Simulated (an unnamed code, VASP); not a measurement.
Two plane-wave programs on IrRu2

```
Ru Ir
1.0
     2.70792    0.00000    0.00000
    -1.35396    2.34513    0.00000
     0.00000    0.00000    6.64551
Ru Ir
2 1
Direct
  0.33333 0.66667 0.66164
  0.66667 0.33333 0.33836
  0.00000 0.00000 0.00000
```

Alike in both runs: functional PBE; k mesh 18 × 18 × 8; occupations fermi-dirac, width 0.15 eV; no spin polarisation.

The unnamed code relaxed the structure, and its values are those at the end. VASP's run is a single point on that final structure, the one shown.

|  | VASP | unnamed code |
| --- | --- | --- |
| version | VASP 6.6.1 | unnamed code |
| potentials or method | VASP PAW PBE potentials, release 64 (Ru_pv, Ir) | scalar-relativistic, plane waves, PAW |
| plane-wave cutoff (eV) | 500 | 420 |
| valence electrons in the cell | 37 | 49 |

The unnamed code gave:

* gap on the k mesh at the Fermi level (eV): none
* pressure (GPa): 0.0
* rms of the force components (eV/Å): 0.000

Problem. Which values does VASP return?

Solution. gap on the k mesh at the Fermi level (eV): none; pressure (GPa): 0.1; rms of the force components (eV/Å): 0.008.

A gap of «none» marks a metal or a gap that the smearing closes. VASP's potentials hold 37 valence electrons a cell and the unnamed code's 49, so a difference there can come from the potentials and not from the codes.

Spin-orbit coupling is off throughout.

Time and hardware:

- unnamed code: 32 s of wall time on 1 thread of an Intel Xeon 6975P-C (Granite Rapids), started by `dft run input.yaml --threads 1 --pin off --max-ram 3072MiB --backend cpu --events-out ev --progress --plain --runs-dir out`.

Each run was timed once on a host shared with other jobs, which can slow it. The unnamed code's time covers its whole relaxation, of 4 steps. The unnamed code was a development build. These times show the scale of the cost.
